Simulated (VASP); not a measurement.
# Na2S (Fm-3m) in VASP: further runs, part 2 of 2

VASP 6.6.1. The steps go on from the part before.

## 5. Elastic constants, PBEsol

This run uses another cell than the first one, of 20.57 Å³/atom.

Input file INCAR:

```
SYSTEM = Na2S
PREC = Accurate
ENCUT = 500
EDIFF = 1E-8
ISMEAR = 0
SIGMA = 0.01
LREAL = .FALSE.
LASPH = .TRUE.
NELM = 120
ALGO = Normal
ISIF = 3
LWAVE = .FALSE.
LCHARG = .TRUE.
GGA = PS
NBANDS = 17
IBRION = 6
NFREE = 2
POTIM = 0.015
NSW = 1
GGA_COMPAT = .FALSE.
```

Input file KPOINTS:

```
regular mesh
0
G
  6 6 6
  0 0 0
```

Input file POSCAR:

```
Na2S
1.0
    0.0000000000      3.1362218808      3.1362218808
    3.1362218808      0.0000000000      3.1362218808
    3.1362218808      3.1362218808      0.0000000000
Na S
2 1
Direct
    0.2500000000      0.2500000000      0.2500000000
    0.7500000000      0.7500000000      0.7500000000
    0.0000000000      0.0000000000      0.0000000000
```

Potentials or basis: VASP PAW PBE potentials, release 64 (Na_pv, S).

Started as:

```console
cat potpaw_PBE.64/Na_pv/POTCAR potpaw_PBE.64/S/POTCAR > POTCAR
mpirun -np 1 vasp_std > vasp.out
```

OUTCAR:

```text
SYSTEM = Na2S
   PREC = Accurate
   ENCUT = 500
   EDIFF = 1E-8
   ISMEAR = 0
   LREAL = .FALSE.
   LASPH = .TRUE.
   NELM = 120
   ISIF = 3
   GGA = PS
   IBRION = 6
   NFREE = 2
   POTIM = 0.015
   NSW = 1

 ion  position               nearest neighbor table
   1  0.250  0.250  0.250-   3 2.72   3 2.72   3 2.72   3 2.72
   2  0.750  0.750  0.750-   3 2.72   3 2.72   3 2.72   3 2.72
   3  0.000  0.000  0.000-   2 2.72   2 2.72   2 2.72   1 2.72   2 2.72   1 2.72   1 2.72   1 2.72

  LATTYP: Found a face centered cubic cell.
 ALAT       =     6.2724437616

  Lattice vectors:

 A1 = (   0.0000000000,   3.1362218808,   3.1362218808)
 A2 = (   3.1362218808,   0.0000000000,   3.1362218808)
 A3 = (   3.1362218808,   3.1362218808,   0.0000000000)

Analysis of symmetry for initial positions (statically):
=====================================================================
 Subroutine PRICEL returns:
 Original cell was already a primitive cell.

 Routine SETGRP: Setting up the symmetry group for a
 face centered cubic supercell.

 Subroutine GETGRP returns: Found 48 space group operations
 (whereof 48 operations were pure point group operations)
 out of a pool of 48 trial point group operations.

The static configuration has the point symmetry O_h .

[... 846 lines left out ...]
  Total        1.5764267      1.5783561      1.5783561     -0.0000000     -0.0000000      0.0000000
  in kB       40.9386977     40.9888027     40.9888027     -0.0000000     -0.0000000      0.0000000
  external PRESSURE =      40.9721010 kB  Pullay stress =       0.0000000 kB
[... 18 lines left out ...]
  FREE ENERGIE OF THE ION-ELECTRON SYSTEM (eV)
  ---------------------------------------------------
  free  energy   TOTEN  =       -10.2898819255 eV

  energy  without entropy=      -10.2898819255  energy(sigma->0) =      -10.28988193

 INTERNAL STRAIN TENSORS FROM STRAINED CELLS
 ============================================

 INTERNAL STRAIN TENSOR FOR ION    1 for displacements in x,y,z  (eV/Angst):
          X           Y           Z          XY          YZ          ZX
  --------------------------------------------------------------------------------
  x    -0.00000     0.00000     0.00000     0.00000    -2.88895     0.00000
  y     0.00000     0.00000     0.00000     0.00000     0.00000    -2.88937
  z     0.00000     0.00000    -0.00000    -2.88915     0.00000    -0.00000

 INTERNAL STRAIN TENSORS FROM DISPLACED ATOMS
 ============================================

 INTERNAL STRAIN TENSOR FOR ION    1 for displacements in x,y,z  (eV/Angst):
          X           Y           Z          XY          YZ          ZX
  --------------------------------------------------------------------------------
  x     0.00000    -0.00000    -0.00000     0.00000    -2.89027     0.00000
  y     0.00000     0.00000     0.00000     0.00000     0.00000    -2.89027
  z    -0.00000    -0.00000     0.00000    -2.89027     0.00000     0.00000

 INTERNAL STRAIN TENSOR FOR ION    3 for displacements in x,y,z  (eV/Angst):
          X           Y           Z          XY          YZ          ZX
  --------------------------------------------------------------------------------
  x     0.00000     0.00000     0.00000     0.00000     0.00000     0.00000
  y     0.00000     0.00000     0.00000     0.00000     0.00000     0.00000
  z     0.00000     0.00000     0.00000     0.00000     0.00000     0.00000

 Eigenvectors and eigenvalues of the dynamical matrix
 ----------------------------------------------------

   1 f  =    7.573143 THz    47.583463 2PiTHz  252.612871 cm-1    31.319990 meV
             X         Y         Z           dx          dy          dz
      1.568111  1.568111  1.568111     0.292847   -0.265554    0.223012
      4.704333  4.704333  4.704333     0.292847   -0.265554    0.223012
      0.000000  0.000000  0.000000    -0.494735    0.448627   -0.376756
[... 43 lines left out ...]
   9 f/i=    0.008970 THz     0.056359 2PiTHz    0.299201 cm-1     0.037096 meV
             X         Y         Z           dx          dy          dz
      1.568111  1.568111  1.568111    -0.167200   -0.515332    0.021531
      4.704333  4.704333  4.704333    -0.167200   -0.515332    0.021531
      0.000000  0.000000  0.000000    -0.197941   -0.610078    0.025490

--------------------------------------------------------------------------------------------------------

 ELASTIC MODULI CONTR FROM IONIC RELAXATION (kBar)
 Direction    XX          YY          ZZ          XY          YZ          ZX
 --------------------------------------------------------------------------------
 XX          -0.0000     -0.0000     -0.0000     -0.0000     -0.0000      0.0000
 YY          -0.0000     -0.0000     -0.0000     -0.0000     -0.0000      0.0000
 ZZ          -0.0000     -0.0000     -0.0000     -0.0000     -0.0000      0.0000
 XY          -0.0000     -0.0000     -0.0000   -106.8690     -0.0000      0.0000
 YZ          -0.0000     -0.0000     -0.0000     -0.0000   -106.8690      0.0000
 ZX           0.0000      0.0000      0.0000      0.0000      0.0000   -106.8690
 --------------------------------------------------------------------------------

 TOTAL ELASTIC MODULI (kBar)
 Direction    XX          YY          ZZ          XY          YZ          ZX
 --------------------------------------------------------------------------------
 XX         694.0402    295.4964    295.4964     -0.0000     -0.0000      0.0000
 YY         295.4964    694.0402    295.4964     -0.0000     -0.0000      0.0000
 ZZ         295.4964    295.4964    694.0402      0.0000     -0.0000      0.0000
 XY          -0.0000     -0.0000      0.0000    212.3130     -0.0000      0.0000
 YZ          -0.0000     -0.0000     -0.0000     -0.0000    212.3130      0.0000
 ZX           0.0000      0.0000      0.0000      0.0000      0.0000    212.3130
 --------------------------------------------------------------------------------
```

stdout:

```text
POSCAR found type information on POSCAR NaS
 POSCAR found :  2 types and       3 ions
 scaLAPACK will be used
 -----------------------------------------------------------------------------
|                                                                             |
|                                                                             |
|     You enforced a specific xc type in the INCAR file but a different       |
|     I HOPE YOU KNOW WHAT YOU ARE DOING!                                     |
[... 32 lines left out ...]
 Finite differences progress:
 bond charge predicted
 Finite differences progress:
 bond charge predicted
 Finite differences progress:
 bond charge predicted
 Finite differences progress:
 bond charge predicted
 Finite differences progress:
 bond charge predicted
 Finite differences progress:
 bond charge predicted
 Finite differences progress:
```

Run time: 3.5 min. Hardware: 1 thread of Intel Xeon 6975P-C (Granite Rapids), shared host; peak memory 0.23 GiB.

Results:

| Item | Value |
| --- | --- |
| Elastic constants C11, C12, C44 | 73, 34, 21 GPa |
| Voigt bulk modulus | 47 GPa |
| Highest phonon frequency at Γ, LO-TO splitting left out | 253 cm⁻¹ |

Phonon frequencies in cm⁻¹ (negative: imaginary):
```
              q point                    frequencies
(0.000, 0.000, 0.000)  0 0 0 219 219 219 253 253 253
```

Elastic tensor in Voigt notation (GPa, in the Cartesian axes of the cell as first typed):
```
73 34 34  0  0  0
34 73 34  0  0  0
34 34 73  0  0  0
 0  0  0 21  0  0
 0  0  0  0 21  0
 0  0  0  0  0 21
```

Clamped-ion elastic tensor (GPa):
```
73 34 34  0  0  0
34 73 34  0  0  0
34 34 73  0  0  0
 0  0  0 32  0  0
 0  0  0  0 32  0
 0  0  0  0  0 32
```

Pressure term: the cell is under a pressure of 4.1 GPa, the mean of the first three numbers on the first "in kB" line of OUTCAR. That line isn't among those quoted here. With IBRION = 6, VASP's tables follow a convention in which the nine constants of the upper-left block (C11, C12, …, C33) lack the cell's pressure, while stability, moduli and sound speeds follow from the slopes of stress against strain, which include it. So 4.1 GPa was added to those nine, and the others, such as C44, are unchanged. That makes C11 73 GPa in place of 69, and the Voigt bulk modulus 47 GPa in place of 43. The table in the OUTCAR excerpt is as VASP printed it.

Caveat: the cell is under stress, which shifts elastic constants; the PAW data sets were made with another functional, which shifts forces and pressure a little.

## 6. Elastic constants, PBEsol

This run uses another cell than the first one, of 21.55 Å³/atom.

INCAR: that of step 5 with these lines changed.

```diff
@@ -14,3 +14,2 @@
 GGA = PS
-NBANDS = 17
 IBRION = 6
```

Input file KPOINTS:

```
Automatic mesh
0
G
  6 6 6
  0 0 0
```

Input file POSCAR:

```
Na2S
1.0
    0.0000000000      3.1856634528      3.1856634528
    3.1856634528      0.0000000000      3.1856634528
    3.1856634528      3.1856634528      0.0000000000
Na S
2 1
Direct
    0.2500000000      0.2500000000      0.2500000000
    0.7500000000      0.7500000000      0.7500000000
    0.0000000000      0.0000000000      0.0000000000
```

Potentials or basis: VASP PAW PBE potentials, release 64 (Na_pv, S).

Started as:

```console
cat potpaw_PBE.64/Na_pv/POTCAR potpaw_PBE.64/S/POTCAR > POTCAR
mpirun -np 1 vasp_std > vasp.out
```

Run time: 4.4 min. Hardware: 1 thread of Intel Xeon 6975P-C (Granite Rapids), shared host; peak memory 0.26 GiB.

Results (log left out):

| Item | Value |
| --- | --- |
| Elastic constants C11, C12, C44 | 66, 26, 20 GPa |
| Voigt bulk modulus | 39 GPa |
| Highest phonon frequency at Γ, LO-TO splitting left out | 232 cm⁻¹ |

Phonon frequencies in cm⁻¹ (negative: imaginary):
```csv
q point,frequencies
"(0.000, 0.000, 0.000)",0 0 0 206 206 206 232 232 232
```

Elastic tensor in Voigt notation (GPa, in the Cartesian axes of the cell as first typed):
```
66 26 26  0  0  0
26 66 26  0  0  0
26 26 66  0  0  0
 0  0  0 20  0  0
 0  0  0  0 20  0
 0  0  0  0  0 20
```

Clamped-ion elastic tensor (GPa):
```
66 26 26  0  0  0
26 66 26  0  0  0
26 26 66  0  0  0
 0  0  0 27  0  0
 0  0  0  0 27  0
 0  0  0  0  0 27
```

Pressure term: here the cell is under a pressure of 2.1 GPa, so 2.1 GPa was added to the nine constants of the upper-left block (C11, C12, …, C33). That makes C11 66 GPa in place of 63, and the Voigt bulk modulus 39 GPa in place of 37.

Caveat: the cell is under stress, which shifts elastic constants; the PAW data sets were made with another functional, which shifts forces and pressure a little.
